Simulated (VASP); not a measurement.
Ru, 2 atoms in the cell. It takes space group P6_3/mmc (No. 194, hexagonal). Conventional cell: a = 2.718 Å, b = 2.718 Å, c = 4.298 Å, α = 90.00°, β = 90.00°, γ = 120.00°. Ru (site symmetry -6m2) has 12 Ru at 2.66 to 2.72 Å within 3.5 Å. 

- Program: VASP 6.6.1
- Task: single point
- Functional: PBE
- Potentials or basis: VASP PAW PBE potentials, release 64 (Ru_pv)
- Cutoff: 500 eV
- k mesh: 9 × 9 × 6
- Occupations: gaussian, width 0.1 eV
- Spin: no spin polarisation
- Dipole correction: no
- Further INCAR settings: ALGO = Normal; EDIFF = 1e-06; NBANDS = 21

Potentials or basis: VASP PAW PBE potentials, release 64 (Ru_pv).

The run is started by

```bash
$ cat potpaw_PBE.64/Ru_pv/POTCAR > POTCAR
$ mpirun -np 1 vasp_std > vasp.out
```

Hardware: 1 thread of Intel Xeon 8481C, on a shared host.

**Question.** Estimate the wall time of this run.

**Answer.** Run time: 23 s on 1 thread of Intel Xeon 8481C, with other jobs on the host, peak memory 0.14 GiB. Counts: scf iterations 12, k points 48.
